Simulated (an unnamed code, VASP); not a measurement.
**Al24H4CN24O in VASP and in the unnamed code**

```
Al N O C H
1.0
     9.33600    0.00000    0.00000
     0.00000    9.96400    0.00000
     0.00000    0.00000   19.09343
Al N O C H
24 24 1 1 4
Direct
  0.16667 0.00000 0.13093
  0.00000 0.25000 0.17799
  0.00000 0.00242 0.27768
  0.16779 0.26608 0.30598
  0.16667 0.50000 0.13093
  0.00000 0.75000 0.17799
  0.99997 0.50170 0.27784
  0.16677 0.76681 0.30660
  0.50000 0.00000 0.13093
  0.33333 0.25000 0.17799
  0.33338 0.00332 0.27698
  0.50000 0.26319 0.31456
  0.50000 0.50000 0.13093
  0.33333 0.75000 0.17799
  0.33442 0.50127 0.27741
  0.50001 0.76575 0.30618
  0.83333 0.00000 0.13093
  0.66667 0.25000 0.17799
  0.66669 0.00332 0.27696
  0.83216 0.26610 0.30598
  0.83333 0.50000 0.13093
  0.66667 0.75000 0.17799
  0.66562 0.50130 0.27741
  0.83323 0.76678 0.30660
  0.16667 0.18850 0.13093
  0.00000 0.43850 0.17799
  0.99997 0.19123 0.27621
  0.16701 0.44262 0.31707
  0.16667 0.68850 0.13093
  0.00000 0.93850 0.17799
  0.00001 0.69112 0.27645
  0.16708 0.94334 0.31722
  0.50000 0.18850 0.13093
  0.33333 0.43850 0.17799
  0.33471 0.19180 0.27567
  0.50002 0.44383 0.31728
  0.50000 0.68850 0.13093
  0.33333 0.93850 0.17799
  0.33298 0.69109 0.27612
  0.50004 0.94254 0.31731
  0.83333 0.18850 0.13093
  0.66667 0.43850 0.17799
  0.66522 0.19183 0.27568
  0.83296 0.44263 0.31716
  0.83333 0.68850 0.13093
  0.66667 0.93850 0.17799
  0.66703 0.69108 0.27610
  0.83295 0.94330 0.31722
  0.49981 0.23368 0.41402
  0.50536 0.12018 0.46175
  0.49953 0.32210 0.43595
  0.60375 0.12517 0.49300
  0.50539 0.03128 0.42766
  0.41040 0.12141 0.49551
```

Alike in both runs: task single point; functional HSE06; dispersion D3(BJ); k mesh 1 × 1 × 1; occupations gaussian, width 0.03 eV; no spin polarisation.

|  | VASP | unnamed code |
| --- | --- | --- |
| version | VASP 6.6.1 | unnamed code |
| potentials or method | VASP PAW PBE potentials, release 64 (Al, N, O, C, H) | scalar-relativistic, plane waves, PAW |
| plane-wave cutoff (eV) | 520 | 420 |
| valence electrons in the cell | 206 | 206 |

```csv
,VASP,unnamed code,unnamed code less VASP
gap on the k mesh at the Fermi level (eV),2.50,2.50,+0.001
```

Time and hardware:

- unnamed code: 66 s of wall time on 8 threads of an Arm Neoverse N1, started by `dft run input.yaml --threads 8 --pin off --max-ram 15360MiB --backend cpu --events-out ev --progress --plain --runs-dir out`.

Each time is that of a single run on a host shared with other jobs, which can slow it. A time includes anything else that the run computed. The unnamed code was a development build. These times show the scale of the cost.
